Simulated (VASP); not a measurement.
# Fe3Ge (Pm-3m) in VASP: single point with PBEsol

Aim: the single point of Fe3Ge with PBEsol.

Everything below comes from runs of VASP 6.6.1. Logs are shortened: lines on timing, memory, paths and dates and some standing lists are left out, and cuts for length are marked.

### 1 The cell of the first run

The structure is cubic, space group Pm-3m (No. 221). The conventional cell has a = 3.281 Å, b = 3.281 Å, c = 3.281 Å, α = 90.00°, β = 90.00°, γ = 90.00°. Fe (site symmetry 4/mmm) has 8 Fe at 2.32 Å and 4 Ge at 2.32 Å within 3.1 Å. Ge (site symmetry m-3m) has 12 Fe at 2.32 Å within 3.1 Å.

### 2 Single point, PBEsol, collinear spin, ferromagnetic start (8.83 Å³/atom)

INCAR

```
ALGO     = Normal         # electronic algorithm
EDIFF    = 1E-6           # SCF threshold, eV
ENCUT    = 600            # plane-wave cutoff, eV
GGA      = PS             # functional
GGA_COMPAT= False        
ISIF     = 2              # what is computed and relaxed
ISMEAR   = -1             # smearing method
ISPIN    = 2              # spin polarisation
LASPH    = True           # aspherical terms in the spheres
LCHARG   = False          # write CHGCAR
LMAXMIX  = 4              # l up to which the mixer works
LORBIT   = 11             # projections on sites
LREAL    = False          # projectors in reciprocal space
LWAVE    = False          # write WAVECAR
MAGMOM   = 0.75 0.75 0.75 0 # initial moments
NBANDS   = 31             # bands
NELM     = 200            # most SCF steps
PREC     = Accurate       # precision mode
SIGMA    = 0.03           # smearing width, eV
```

KPOINTS

```
k-points
0
Gamma
  9 9 9
```

POSCAR

```
Fe3Ge
1.0
    3.2808368810      0.0000000000      0.0000000000
    0.0000000000      3.2808368810      0.0000000000
    0.0000000000      0.0000000000      3.2808368810
Fe Ge
3 1
Direct
    0.0000000000      0.5000000000      0.5000000000
    0.5000000000      0.5000000000      0.0000000000
    0.5000000000      0.0000000000      0.5000000000
    0.0000000000      0.0000000000      0.0000000000
```

Potentials or basis: VASP PAW PBE potentials, release 64 (Fe, Ge_d).

Run with:

```console
> cat potpaw_PBE.64/Fe/POTCAR potpaw_PBE.64/Ge_d/POTCAR > POTCAR
> mpirun -np 1 vasp_std > vasp.out
```

OUTCAR:

```text
EDIFF = 1E-6
   ENCUT = 600
   GGA = PS
   ISIF = 2
   ISMEAR = -1
   ISPIN = 2
   LASPH = True
   LORBIT = 11
   LREAL = False
   NELM = 200
   PREC = Accurate

 ion  position               nearest neighbor table
   1  0.000  0.500  0.500-   2 2.32   3 2.32   4 2.32   2 2.32   4 2.32   3 2.32   4 2.32   4 2.32
                             2 2.32   3 2.32   2 2.32   3 2.32
   2  0.500  0.500  0.000-   1 2.32   3 2.32   4 2.32   1 2.32   3 2.32   3 2.32   4 2.32   3 2.32
                             1 2.32   4 2.32   1 2.32   4 2.32
   3  0.500  0.000  0.500-   1 2.32   2 2.32   4 2.32   2 2.32   4 2.32   1 2.32   2 2.32   2 2.32
                             1 2.32   4 2.32   4 2.32   1 2.32
   4  0.000  0.000  0.000-   1 2.32   2 2.32   3 2.32   1 2.32   3 2.32   1 2.32   2 2.32   1 2.32
                             2 2.32   3 2.32   3 2.32   2 2.32

  LATTYP: Found a simple cubic cell.
 ALAT       =     3.2808368810

  Lattice vectors:

 A1 = (   3.2808368810,   0.0000000000,   0.0000000000)
 A2 = (   0.0000000000,   3.2808368810,   0.0000000000)
 A3 = (   0.0000000000,   0.0000000000,   3.2808368810)

Analysis of symmetry for initial positions (statically):
=====================================================================
 Subroutine PRICEL returns:
 Original cell was already a primitive cell.

 Routine SETGRP: Setting up the symmetry group for a
 simple cubic supercell.

 Subroutine GETGRP returns: Found 48 space group operations
 (whereof 48 operations were pure point group operations)
 out of a pool of 48 trial point group operations.

The static configuration has the point symmetry O_h .

Analysis of symmetry for dynamics (positions and initial velocities):
=====================================================================
 Subroutine PRICEL returns:
 Original cell was already a primitive cell.

 Routine SETGRP: Setting up the symmetry group for a
 simple cubic supercell.

 Subroutine GETGRP returns: Found 48 space group operations
 (whereof 48 operations were pure point group operations)
 out of a pool of 48 trial point group operations.

The dynamic configuration has the point symmetry O_h .

Analysis of structural, dynamic, and magnetic symmetry:
=====================================================================
 Subroutine PRICEL returns:
 Original cell was already a primitive cell.

 Routine SETGRP: Setting up the symmetry group for a
 simple cubic supercell.

 Subroutine GETGRP returns: Found 48 space group operations
 (whereof 48 operations were pure point group operations)
 out of a pool of 48 trial point group operations.

The overall configuration has the point symmetry O_h .

 Subroutine INISYM returns: Found 48 space group operations
 (whereof 48 operations are pure point group operations),
 and found     1 'primitive' translations

----------------------------------------------------------------------------------------

                                     Primitive cell

  volume of cell :      35.3146

  direct lattice vectors                    reciprocal lattice vectors
     3.280836881  0.000000000  0.000000000     0.304800280  0.000000000  0.000000000
     0.000000000  3.280836881  0.000000000     0.000000000  0.304800280  0.000000000
     0.000000000  0.000000000  3.280836881     0.000000000  0.000000000  0.304800280

  length of vectors
     3.280836881  3.280836881  3.280836881     0.304800280  0.304800280  0.304800280

  position of ions in fractional coordinates (direct lattice)
     0.000000000  0.500000000  0.500000000
     0.500000000  0.500000000  0.000000000
     0.500000000  0.000000000  0.500000000
     0.000000000  0.000000000  0.000000000

  ion indices of the primitive-cell ions
   primitive index   ion index
                 1           1
                 2           2
                 3           3
                 4           4

----------------------------------------------------------------------------------------

 KPOINTS: k-points

Automatic generation of k-mesh.
 Grid dimensions read from file:
 generate k-points for:    9    9    9

 Generating k-lattice:

  Cartesian coordinates                     Fractional coordinates (reciprocal lattice)
     0.033866698  0.000000000  0.000000000     0.111111111  0.000000000  0.000000000
     0.000000000  0.033866698  0.000000000     0.000000000  0.111111111  0.000000000
     0.000000000  0.000000000  0.033866698     0.000000000  0.000000000  0.111111111

  Length of vectors
     0.033866698  0.033866698  0.033866698

  Shift w.r.t. Gamma in fractional coordinates (k-lattice)
     0.000000000  0.000000000  0.000000000

 Subroutine IBZKPT returns following result:
 ===========================================

 Found     35 irreducible k-points:

 Following reciprocal coordinates:
            Coordinates               Weight
  0.000000  0.000000  0.000000      1.000000
  0.111111  0.000000  0.000000      6.000000
  0.222222  0.000000  0.000000      6.000000
  0.333333  0.000000  0.000000      6.000000
  0.444444  0.000000  0.000000      6.000000
  0.111111  0.111111  0.000000     12.000000
[... 16 lines left out ...]
  0.333333  0.333333  0.111111     24.000000
  0.444444  0.333333  0.111111     48.000000
 [... further k-points ...]
   k-points           NKPTS =     35   k-points in BZ     NKDIM =     35   number of bands    NBANDS=     31
   number of dos      NEDOS =    301   number of ions     NIONS =      4
   total plane-waves  NPLWV =  21952
   dimension x,y,z NGX =    28 NGY =   28 NGZ =   28
   dimension x,y,z NGXF=    56 NGYF=   56 NGZF=   56
   ions per type =               3   1
   NGX,Y,Z   is equivalent  to a cutoff of  14.19, 14.19, 14.19 a.u.
   NGXF,Y,Z  is equivalent  to a cutoff of  28.38, 28.38, 28.38 a.u.
 SYSTEM =  unknown system
   PREC   = accura    normal or accurate (medium, high low for compatibility)
   ISTART =      0    job   : 0-new  1-cont  2-samecut
   ICHARG =      2    charge: 1-file 2-atom 10-const
   ISPIN  =      2    spin polarized calculation?
   LNONCOLLINEAR =      F non collinear calculations
   LSORBIT =      F    spin-orbit coupling
   LASPH  =      T    aspherical Exc in radial PAW
   ENCUT  =  600.0 eV  44.10 Ry    6.64 a.u.   6.55  6.55  6.55*2*pi/ulx,y,z
   NELM   =    200;   NELMIN=  2; NELMDL= -5     # of ELM steps
   EDIFF  = 0.1E-05   stopping-criterion for ELM
   LREAL  =      F    real-space projection
   EDIFFG = 0.1E-04   stopping-criterion for IOM
   NSW    =      0    number of steps for IOM
   IBRION =     -1    ionic relax: 0-MD 1-quasi-New 2-CG
   NFREE  =      0    steps in history (QN), initial steepest desc. (CG)
   ISIF   =      2    stress and relaxation
   ISYM   =      2    0-nonsym 1-usesym 2-fastsym
   POTIM  = 0.5000    time-step for ionic-motion
   TEBEG  =    0.0;   TEEND  =   0.0 temperature during run
   PSTRESS=    0.0 pullay stress
   NELECT =      38.0000    total number of electrons
   NUPDOWN=      -1.0000    fix difference up-down
   EMIN   =  10.00;   EMAX   =-10.00  energy-range for DOS
   EFERMI =   0.00;   METHOD = LEGACY
   ISMEAR =    -1;   SIGMA  =   0.03  broadening in eV -4-tet -1-fermi 0-gaus
   EFERMI_NEDOS =   21; number of points for ismear=-14 and -15
   IALGO  =     38    algorithm
   IMIX   =      4    mixing-type and parameters
     AMIX     =   0.40;   BMIX     =  1.00
     AMIX_MAG =   1.60;   BMIX_MAG =  1.00
  volume/ion in A,a.u.               =       8.83        59.58
  Fermi-wavevector in a.u.,A,eV,Ry     =   1.677586  3.170177 38.290793  2.814294
  Thomas-Fermi vector in A             =   2.761826
   LORBIT       =     11    0 simple, 1 ext, 2 COOP (PROOUT), +10 PAW based schemes
   GGA     = PS    functional components
   LHFCALC =     F    Hartree Fock is set to
   AEXX    =    0.0000 exact exchange contribution
   IVDW    =     0    specifies the selected vdW correction
   LEPSILON=     F    determine dielectric tensor
   LRPA    =     F    only Hartree local field effects (RPA)
 spin polarized calculation
  energy-cutoff  :      600.00
  volume of cell :       35.31
 maximum number of plane-waves:      1197
 NGX is ok and might be reduce to    28

 number of electron      38.0000015 magnetization       3.7604968

 Free energy of the ion-electron system (eV)
  ---------------------------------------------------
  ext. energy  EPLUGINS =         0.00000000
  ---------------------------------------------------
  free energy    TOTEN  =       -29.78719450 eV

  energy without entropy =      -29.76955646  energy(sigma->0) =      -29.77837548

 E-fermi :  10.8910     XC(G=0): -15.0560

 val. band max:       10.8903477824   @ k =   0.2222   0.2222   0.2222
 cond. band min:      10.8916217246   @ k =   0.2222   0.2222   0.1111
 fundamental gap:      0.0012739423
 Fermi energy:        10.8909890771

 spin component 1

 k-point     1 :       0.0000    0.0000    0.0000
  band No.  band energies     occupation
      1     -13.8595      1.00000
      2     -13.8595      1.00000
      3     -13.8308      1.00000
      4     -13.8308      1.00000
      5     -13.8308      1.00000
      6      -3.5448      1.00000
[... 805 lines left out ...]
     30      25.7393      0.00000
     31      26.1814      0.00000

 [... further k-points ...]

 spin component 2

 k-point     1 :       0.0000    0.0000    0.0000
  band No.  band energies     occupation
      1     -13.8588      1.00000
      2     -13.8588      1.00000
      3     -13.8258      1.00000
      4     -13.8258      1.00000
      5     -13.8258      1.00000
      6      -3.3667      1.00000
[... 805 lines left out ...]
     30      26.2436      0.00000
     31      26.4639      0.00000

 [... further k-points ...]

------------------------ aborting loop because EDIFF is reached ----------------------------------------

  FORCE on cell =-STRESS in cart. coord.  units (eV):
  Direction    XX          YY          ZZ          XY          YZ          ZX
  --------------------------------------------------------------------------------------
  -------------------------------------------------------------------------------------
  Total       20.5628031     20.5628031     20.5628031     -0.0000000     -0.0000000      0.0000000
  in kB      932.9083580    932.9083580    932.9083580     -0.0000000     -0.0000000      0.0000000
  external PRESSURE =     932.9083580 kB  Pullay stress =       0.0000000 kB

 VOLUME and BASIS-vectors are now :
 -----------------------------------------------------------------------------
  energy-cutoff  :      600.00
  volume of cell :       35.31
      direct lattice vectors                 reciprocal lattice vectors
     3.280836881  0.000000000  0.000000000     0.304800280  0.000000000  0.000000000
     0.000000000  3.280836881  0.000000000     0.000000000  0.304800280  0.000000000
     0.000000000  0.000000000  3.280836881     0.000000000  0.000000000  0.304800280

 POSITION                                       TOTAL-FORCE (eV/Angst)
 -----------------------------------------------------------------------------------
      0.00000      1.64042      1.64042         0.000000      0.000000      0.000000
      1.64042      1.64042      0.00000         0.000000      0.000000      0.000000
      1.64042      0.00000      1.64042         0.000000      0.000000      0.000000
      0.00000      0.00000      0.00000         0.000000      0.000000      0.000000
 -----------------------------------------------------------------------------------
    total drift:                               -0.000000      0.000000      0.000000

  FREE ENERGIE OF THE ION-ELECTRON SYSTEM (eV)
  ---------------------------------------------------
  free  energy   TOTEN  =       -29.7871945008 eV

  energy  without entropy=      -29.7695564621  energy(sigma->0) =      -29.77837548

 total charge

# of ion       s       p       d       tot
------------------------------------------
    1        0.587   0.846   6.683   8.116
    2        0.587   0.846   6.683   8.116
    3        0.587   0.846   6.683   8.116
    4        1.121   1.677  10.300  13.098
--------------------------------------------------
tot          2.883   4.215  30.347  37.446

 magnetization (x)

# of ion       s       p       d       tot
------------------------------------------
    1        0.011   0.034   1.194   1.238
    2        0.011   0.034   1.194   1.238
    3        0.011   0.034   1.194   1.238
    4        0.003  -0.067   0.041  -0.023
--------------------------------------------------
tot          0.035   0.036   3.621   3.692
```

It took 76 s on 1 thread of Intel Xeon 8481C, shared host; peak memory 0.22 GiB.

What came out:

| Item | Value |
| --- | --- |
| Free energy | -29.7872 eV |
| Pressure | 93.3 GPa |
| Net moment | 3.76 μB per cell |
| Site moments | Fe +1.24; Ge -0.02 μB |
| Valence electrons inside the program's atomic spheres | Fe 8.12; Ge 13.10 |

Caveat: the cell stands under pressure; the PAW data sets were made with another functional, which shifts forces and pressure a little.
